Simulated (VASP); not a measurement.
# Ga2O3 (C2/m) in VASP: notebook

Runs on Ga2O3. Level: r2SCAN. Tasks: single point.

Program: VASP 6.6.1. These are calculated values, not measurements. Logs are shortened: lines on timing, memory, paths and dates and some standing lists are left out, and cuts for length are marked.

## (1) The cell of the first run

Symmetry: C2/m, No. 12, monoclinic system. Conventional cell: a = 12.256 Å, b = 3.039 Å, c = 11.860 Å, α = 90.00°, β = 103.52°, γ = 90.00°. Within 2.4 Å of Ga (site symmetry m) lie 4 O at 1.84 to 2.08 Å. Ga (site symmetry m) has 4 O at 1.83 to 1.87 Å within 2.4 Å. Ga (site symmetry m) has 6 O at 1.94 to 2.08 Å within 2.6 Å. Ga (site symmetry m) has 6 O at 1.94 to 2.08 Å within 2.6 Å. O (site symmetry m) has 3 Ga at 1.83 to 1.94 Å within 2.4 Å. Within 2.7 Å of O (site symmetry m) lie 3 Ga at 1.94 to 2.08 Å and 1 O at 2.61 Å. O (site symmetry m) has 4 Ga at 1.87 to 2.08 Å within 2.5 Å. Within 2.5 Å of O (site symmetry m) lie 4 Ga at 1.87 to 2.08 Å.

## (2) Single point, r2SCAN (the distance across one plane changed)

POSCAR reads:

```
Ga2O3
1.0
    0.0000000000      3.0390611527      0.0000000000
   -6.1278415757      1.5195305764     -0.0025325578
   -2.7768738538      0.0000000000     11.5299544698
Ga O
8 12
Direct
    0.0861202385      0.8277595231      0.8779384624
    0.0885721900      0.8228556200      0.3887787107
    0.9065239069      0.1869521863      0.5895407926
    0.9089758584      0.1820482832      0.1003810409
    0.6555048422      0.6889903157      0.6429890754
    0.6579567937      0.6840864126      0.1538293237
    0.3371393032      0.3257213937      0.8244901796
    0.3395912547      0.3208174905      0.3353304279
    0.1614947300      0.6770105399      0.5425553211
    0.1639466816      0.6721066368      0.0533955695
    0.8311494153      0.3377011694      0.9249239338
    0.8336013669      0.3327972663      0.4357641822
    0.1695083112      0.6609833776      0.7648134160
    0.1719602628      0.6560794744      0.2756536643
    0.8231358341      0.3537283318      0.7026658390
    0.8255877857      0.3488244287      0.2135060873
    0.4932049097      0.0135901806      0.6145007555
    0.4956568613      0.0086862775      0.1253410039
    0.4994392356      1.0011215287      0.8529784994
    0.5018911872      0.9962176256      0.3638187478
```

INCAR.step1 reads:

```
SYSTEM = Ga2O3
  PREC = Accurate
  ENCUT = 520
  ISMEAR = 0
  SIGMA = 0.05
  LREAL = Auto
  LASPH = .TRUE.
  NELM = 100
  ISYM = 0
  NBANDS = 104
  GGA = PE
  ALGO = Normal
  EDIFF = 1E-4
  LWAVE = .TRUE.
  LCHARG = .FALSE.
  KPAR = 4
```

INCAR.step2 reads:

```
SYSTEM = Ga2O3
  PREC = Accurate
  ENCUT = 520
  EDIFF = 1E-6
  ISMEAR = 0
  SIGMA = 0.05
  LREAL = Auto
  LASPH = .TRUE.
  NELM = 100
  ALGO = Normal
  ISIF = 2
  LWAVE = .FALSE.
  LCHARG = .FALSE.
  METAGGA = R2SCAN
  LMIXTAU = .TRUE.
  ISYM = 0
  NBANDS = 104
  ISTART = 1
  KPAR = 4
```

KPOINTS reads:

```
regular mesh
0
G
  8 4 2
  0 0 0
```

Potentials or basis: VASP PAW PBE potentials, release 64 (Ga_d, O).

Started as:

```bash
cat potpaw_PBE.64/Ga_d/POTCAR potpaw_PBE.64/O/POTCAR > POTCAR
cp INCAR.step1 INCAR
mpirun -np 4 vasp_std > vasp.out
cp INCAR.step2 INCAR
mpirun -np 4 vasp_std > vasp.out
```

OUTCAR:

```text
SYSTEM = Ga2O3
   PREC = Accurate
   ENCUT = 520
   EDIFF = 1E-6
   ISMEAR = 0
   LREAL = Auto
   LASPH = .TRUE.
   NELM = 100
   ISIF = 2
   METAGGA = R2SCAN
   ISYM = 0
   ISTART = 1

 ion  position               nearest neighbor table
   1  0.086  0.828  0.878-  19 1.84  19 1.84  13 1.87  10 2.08
   2  0.089  0.823  0.389-   9 1.83  20 1.84  20 1.84  14 1.87
   3  0.907  0.187  0.590-  12 1.83  17 1.84  17 1.84  15 1.87
   4  0.909  0.182  0.100-  18 1.84  18 1.84  16 1.87  11 2.08
   5  0.656  0.689  0.643-  17 1.94   9 1.94   9 1.94  15 2.01  13 2.08  13 2.08
   6  0.658  0.684  0.154-  18 1.94  10 1.94  10 1.94  16 2.01  14 2.08  14 2.08
   7  0.337  0.326  0.824-  19 1.94  11 1.94  11 1.94  13 2.01  15 2.08  15 2.08
   8  0.340  0.321  0.335-  20 1.94  12 1.94  12 1.94  14 2.01  16 2.08  16 2.08
   9  0.161  0.677  0.543-   2 1.83   5 1.94   5 1.94
  10  0.164  0.672  0.053-   6 1.94   6 1.94   1 2.08
  11  0.831  0.338  0.925-   7 1.94   7 1.94   4 2.08
  12  0.834  0.333  0.436-   3 1.83   8 1.94   8 1.94
  13  0.170  0.661  0.765-   1 1.87   7 2.01   5 2.08   5 2.08
  14  0.172  0.656  0.276-   2 1.87   8 2.01   6 2.08   6 2.08
  15  0.823  0.354  0.703-   3 1.87   5 2.01   7 2.08   7 2.08
  16  0.826  0.349  0.214-   4 1.87   6 2.01   8 2.08   8 2.08
  17  0.493  0.014  0.615-   3 1.84   3 1.84   5 1.94
  18  0.496  0.009  0.125-   4 1.84   4 1.84   6 1.94
  19  0.499  0.001  0.853-   1 1.84   1 1.84   7 1.94
  20  0.502  0.996  0.364-   2 1.84   2 1.84   8 1.94

IMPORTANT INFORMATION: All symmetrisations will be switched off!
NOSYMM: (Re-)initialisation of all symmetry stuff for point group C_1.

----------------------------------------------------------------------------------------

                                     Primitive cell

  volume of cell :     214.7424

  direct lattice vectors                    reciprocal lattice vectors
     0.000000000  3.039061153  0.000000000     0.081586678  0.329048989  0.019649333
    -6.127841576  1.519530576 -0.002532558    -0.163173356  0.000000000 -0.039298666
    -2.776873854  0.000000000 11.529954470    -0.000035841  0.000000000  0.086721979

  length of vectors
     3.039061153  6.313431869 11.859632308     0.339581683  0.167838998  0.086721987

  position of ions in fractional coordinates (direct lattice)
     0.086120239  0.827759523  0.877938462
     0.088572190  0.822855620  0.388778711
     0.906523907  0.186952186  0.589540793
     0.908975858  0.182048283  0.100381041
     0.655504842  0.688990316  0.642989075
     0.657956794  0.684086413  0.153829324
[... 12 lines left out ...]
     0.499439236  0.001121529  0.852978499
     0.501891187  0.996217626  0.363818748

  ion indices of the primitive-cell ions
[... 123 lines left out ...]
   POTIM  = 0.5000    time-step for ionic-motion
   TEBEG  =    0.0;   TEEND  =   0.0 temperature during run
   PSTRESS=    0.0 pullay stress
   NELECT =     176.0000    total number of electrons
   NUPDOWN=      -1.0000    fix difference up-down
   EMIN   =  10.00;   EMAX   =-10.00  energy-range for DOS
   EFERMI =   0.00;   METHOD = LEGACY
   ISMEAR =     0;   SIGMA  =   0.05  broadening in eV -4-tet -1-fermi 0-gaus
   EFERMI_NEDOS =   21; number of points for ismear=-14 and -15
   IALGO  =     38    algorithm
   IMIX   =      4    mixing-type and parameters
     AMIX     =   0.40;   BMIX     =  1.00
     AMIX_MAG =   1.60;   BMIX_MAG =  1.00
  volume/ion in A,a.u.               =      10.74        72.46
  Fermi-wavevector in a.u.,A,eV,Ry     =   1.532051  2.895156 31.935312  2.347179
  Thomas-Fermi vector in A             =   2.639310
   LORBIT       =      0    0 simple, 1 ext, 2 COOP (PROOUT), +10 PAW based schemes
   METAGGA = R2SCAN    functional components
   LHFCALC =     F    Hartree Fock is set to
   AEXX    =    0.0000 exact exchange contribution
   IVDW    =     0    specifies the selected vdW correction
   LEPSILON=     F    determine dielectric tensor
   LRPA    =     F    only Hartree local field effects (RPA)
 non-spin polarized calculation
 Gauss-broadening in eV      SIGMA  =   0.05
  energy-cutoff  :      520.00
  volume of cell :      214.74
 maximum number of plane-waves:      5848
   NGX = 11   NGY = 23   NGZ = 45

 number of electron     175.9999990 magnetization

 Free energy of the ion-electron system (eV)
  ---------------------------------------------------
  ext. energy  EPLUGINS =         0.00000000
  ---------------------------------------------------
  free energy    TOTEN  =      -204.20477420 eV

  energy without entropy =     -204.20477420  energy(sigma->0) =     -204.20477420

 E-fermi :   3.6119     XC(G=0): -12.3756

 val. band max:        3.3517850238   @ k =   0.1250   0.5000   0.0000
 cond. band min:       5.9363805514   @ k =   0.0000   0.0000   0.0000
 fundamental gap:      2.5845955275
 Fermi energy:         3.6118769183

 k-point     1 :       0.0000    0.0000    0.0000
  band No.  band energies     occupation
      1     -16.6321      2.00000
      2     -16.4280      2.00000
      3     -15.8874      2.00000
      4     -15.6384      2.00000
      5     -15.5464      2.00000
      6     -15.5363      2.00000
[... 2461 lines left out ...]
     99      12.1649      0.00000
    100      12.2668      0.00000

 [... further k-points ...]

 [bands above 100 left out]

------------------------ aborting loop because EDIFF is reached ----------------------------------------

  FORCE on cell =-STRESS in cart. coord.  units (eV):
  Direction    XX          YY          ZZ          XY          YZ          ZX
  --------------------------------------------------------------------------------------
  -------------------------------------------------------------------------------------
  Total        1.4839937      1.5389533     -9.0776871      0.0172029      0.0115476     -1.6768255
  in kB       11.0719685     11.4820182    -67.7279617      0.1283493      0.0861561    -12.5106729
  external PRESSURE =     -15.0579916 kB  Pullay stress =       0.0000000 kB

 VOLUME and BASIS-vectors are now :
 -----------------------------------------------------------------------------
  energy-cutoff  :      520.00
  volume of cell :      214.74
      direct lattice vectors                 reciprocal lattice vectors
     0.000000000  3.039061153  0.000000000     0.081586678  0.329048989  0.019649333
    -6.127841576  1.519530576 -0.002532558    -0.163173356  0.000000000 -0.039298666
    -2.776873854  0.000000000 11.529954470    -0.000035841  0.000000000  0.086721979

 POSITION                                       TOTAL-FORCE (eV/Angst)
 -----------------------------------------------------------------------------------
     -7.51030      1.51953     10.12049         0.423275      0.002014      2.009939
     -6.12192      1.51953      4.48052         0.054577     -0.003303     -0.006313
     -2.78269      3.03906      6.79691        -0.059706     -0.009336      0.012196
     -1.39431      3.03906      1.15693        -0.415673      0.015907     -2.004398
     -6.00752      3.03906      7.41189         0.028765     -0.007009      0.019380
     -4.61914      3.03906      1.77191         0.177597      0.012128     -0.681003
[... 12 lines left out ...]
     -2.37549      1.51953      9.83480         0.419651      0.002172      0.302888
     -7.11494      3.03906      4.19229        -0.071071      0.002245     -0.038059
 -----------------------------------------------------------------------------------
    total drift:                               -0.012129     -0.014640      0.011445

  FREE ENERGIE OF THE ION-ELECTRON SYSTEM (eV)
  ---------------------------------------------------
  free  energy   TOTEN  =      -204.2047741978 eV

  energy  without entropy=     -204.2047741978  energy(sigma->0) =     -204.20477420
```

OUTCAR.step1:

```text
SYSTEM = Ga2O3
   PREC = Accurate
   ENCUT = 520
   ISMEAR = 0
   LREAL = Auto
   LASPH = .TRUE.
[... 2739 lines left out ...]
     -4.61914      3.03906      1.77191         0.139255      0.000381     -0.697966
[... 12 lines left out ...]
     -2.37549      1.51953      9.83480         0.403542      0.001751      0.265393
     -7.11494      3.03906      4.19229        -0.070695      0.000359     -0.072011
 -----------------------------------------------------------------------------------
    total drift:                                0.006221     -0.002860      0.002458

  FREE ENERGIE OF THE ION-ELECTRON SYSTEM (eV)
  ---------------------------------------------------
  free  energy   TOTEN  =      -118.6143155999 eV

  energy  without entropy=     -118.6143155999  energy(sigma->0) =     -118.61431560
```

OSZICAR.step1:

```text
N       E                     dE             d eps       ncg     rms          rms(c)
DAV:   1     0.313499661081E+04    0.31350E+04   -0.71251E+04  8832   0.310E+03
DAV:   2     0.743469995996E+03   -0.23915E+04   -0.22079E+04  7488   0.981E+02
DAV:   3    -0.440501674663E+02   -0.78752E+03   -0.74697E+03  9344   0.333E+02
DAV:   4    -0.131288127692E+03   -0.87238E+02   -0.85538E+02  8840   0.122E+02
DAV:   5    -0.137149872305E+03   -0.58617E+01   -0.58208E+01 10504   0.328E+01    0.250E+01
DAV:   6    -0.118172161546E+03    0.18978E+02   -0.72562E+01 13184   0.679E+01    0.710E+00
DAV:   7    -0.118732963068E+03   -0.56080E+00   -0.88830E+00  8840   0.116E+01    0.509E+00
DAV:   8    -0.118687019539E+03    0.45944E-01   -0.14640E+00 11920   0.137E+01    0.177E+00
DAV:   9    -0.118610251573E+03    0.76768E-01   -0.40002E-01 11432   0.663E+00    0.482E-01
DAV:  10    -0.118612306634E+03   -0.20551E-02   -0.74392E-02 11216   0.166E+00    0.189E-01
DAV:  11    -0.118613726790E+03   -0.14202E-02   -0.10810E-02  9192   0.802E-01    0.134E-01
DAV:  12    -0.118614199479E+03   -0.47269E-03   -0.36065E-03  8744   0.668E-01    0.525E-02
DAV:  13    -0.118614297221E+03   -0.97742E-04   -0.14209E-03  8264   0.407E-01    0.237E-02
DAV:  14    -0.118614315600E+03   -0.18379E-04   -0.29160E-04  5600   0.150E-01
   1 F= -.11861432E+03 E0= -.11861432E+03  d E =-.127035E-15
```

Wall time 16 min (4 MPI ranks of Intel Xeon Platinum 8259CL at 2.50GHz (Skylake/Cascade Lake), shared host); peak memory 0.65 GiB.

What came out:

* Free energy: -204.2048 eV
* Pressure: -1.5 GPa
* Largest force: 2.054 eV/Å
* Band gap on the k mesh: 2.58 eV

Forces on the atoms (eV/Å):
```
Ga   0.423  0.002  2.010
Ga   0.055 -0.003 -0.006
Ga  -0.060 -0.009  0.012
Ga  -0.416  0.016 -2.004
Ga   0.029 -0.007  0.019
Ga   0.178  0.012 -0.681
Ga  -0.193 -0.008  0.667
Ga  -0.027 -0.007 -0.020
O    0.054  0.001  0.061
O   -0.416  0.001 -1.871
O    0.411  0.000  1.872
O   -0.048 -0.001 -0.059
O   -0.157  0.001  0.016
O   -0.008  0.002  0.053
O    0.010 -0.004 -0.051
O    0.159 -0.002 -0.015
O    0.081 -0.001  0.036
O   -0.422  0.003 -0.305
O    0.420  0.002  0.303
O   -0.071  0.002 -0.038
```

Stress tensor (GPa, compression positive):
```
 1.11  0.01 -1.25
 0.01  1.15  0.01
-1.25  0.01 -6.77
```

Caveat: the cell differs from its parent crystal (the distance across one plane changed); the stress differs along the axes, from -7 to 1 GPa; the PAW data sets were made with another functional, which shifts forces and pressure a little. A k mesh can miss the band edges.

[end of part 1 of 2]
